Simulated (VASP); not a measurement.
Set up this calculation in VASP 6.6.1, as the native input.

- Task: single point
- Functional: PBE
- Potentials or basis: VASP PAW PBE potentials, release 64 (Fe)
- Cutoff: 600 eV
- k mesh: 4 × 4 × 4
- Occupations: fermi-dirac, width 0.1 eV
- Spin: no spin polarisation
- Dipole correction: no
- Further INCAR settings: ALGO = Normal; EDIFF = 1e-06; NBANDS = 10

The structure of Fe lies in POSCAR:

```
Fe
1.0
   -1.3807996972      1.3807996972      1.3807996972
    1.3807996972     -1.3807996972      1.3807996972
    1.3807996972      1.3807996972     -1.3807996972
Fe
1
Direct
    0.0000000000      0.0000000000      0.0000000000
```

The input as run:

INCAR

```
SYSTEM = Fe
PREC = Accurate
ENCUT = 600
EDIFF = 1E-6
ISMEAR = -1
SIGMA = 0.1
LREAL = .False.
LASPH = .True.
NELM = 120
ALGO = Normal
ISIF = 2
LWAVE = .False.
LCHARG = .True.
GGA = PE
LELF = .True.
LVHAR = .True.
NBANDS = 10
GGA_COMPAT = .False.
```

KPOINTS

```
Automatic mesh
0
Gamma
  4 4 4
  0 0 0
```

Potentials or basis: VASP PAW PBE potentials, release 64 (Fe).

The run is started by

```sh
$ cat potpaw_PBE.64/Fe/POTCAR > POTCAR
$ mpirun -np 1 vasp_std > vasp.out
```

Results of the run:

The pressure is 0.2 GPa and the band gap on the k mesh is zero (band 4 reaches 7.94 eV, above the bottom of band 5 at 6.48 eV).

Caveat: the k points lie up to 0.80 Å⁻¹ apart; the run has no spin polarisation.

Wall time 3.3 s on 1 thread of Intel Xeon 8259CL, on a shared host, peak memory 0.12 GiB.
